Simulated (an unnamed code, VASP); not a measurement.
# BaY in VASP and in the unnamed code

File INCAR:

```
PREC = Accurate
ENCUT = 600
EDIFF = 1E-6
ISMEAR = 0
SIGMA = 0.1
LREAL = F
LASPH = T
NELM = 100
ALGO = Fast
ISIF = 3
LWAVE = F
LCHARG = F
GGA = PE
IBRION = 2
NSW = 100
EDIFFG = -0.01
```

File KPOINTS:

```
Automatic mesh
0
Gamma
  12 12 12
```

File POSCAR:

```
BaY
1.0
    4.4214198774      0.0000000000      0.0000000000
    0.0000000000      4.4214198774      0.0000000000
    0.0000000000      0.0000000000      4.4214198774
Ba Y
1 1
Direct
    0.0000000000      0.0000000000      0.0000000000
    0.5000000000      0.5000000000      0.5000000000
```

Input for the unnamed code:

```yaml
crystal:
  lattice:
    - [4.4214198774, 0.0, 0.0]
    - [0.0, 4.4214198774, 0.0]
    - [0.0, 0.0, 4.4214198774]
  atoms:
    - { symbol: Ba, position: [0.0, 0.0, 0.0] }
    - { symbol: "Y", position: [0.5, 0.5, 0.5] }
basis:
  ecutwfc: 420
kpoints:
  mp_grid: { grid: [12, 12, 12] }
hamiltonian:
  xc: pbe
scf:
  occupations: { method: gaussian, width: 0.1 }
output:
  forces: true
  stress: true
  eigenvalues: true
relax:
  adjacent_minimum: "off"
  f_tol: 0.01
  max_steps: 80
  cell: { stress_tol: 0.05 }
```

Alike in both runs: task relaxation of cell and atoms; functional PBE; k mesh 12 × 12 × 12; occupations gaussian, width 0.1 eV; no spin polarisation.

|  | VASP | unnamed code |
| --- | --- | --- |
| version | VASP 6.6.1 | unnamed code |
| potentials or method | VASP PAW PBE potentials, release 64 (Ba_sv, Y_sv) | scalar-relativistic, plane waves, PAW |
| plane-wave cutoff (eV) | 600 | 420 |
| valence electrons in the cell | 21 | 21 |

```tsv
	VASP	unnamed code	unnamed code less VASP
gap on the k mesh at the Fermi level, each at its own relaxed structure (eV)	none	none	-
relaxed volume (Å³/atom)	43.43	43.22	-0.215
relaxed length of the cell vector where the two differ most in proportion (Å)	4.429	4.421	-0.0073
```

A gap of «none» marks a metal or a gap that the smearing closes.

Spin-orbit coupling is off throughout.

Time and hardware:

- unnamed code: 15 s of wall time on 1 thread of an Arm Neoverse V1, started by `dft run input.yaml --threads 1 --pin off --max-ram 2560MiB --backend cpu --events-out ev --progress --plain --runs-dir out`.

Each time is that of a single run on a host shared with other jobs, which can slow it. The unnamed code's time covers its whole relaxation, of 2 steps. The unnamed code was a development build.
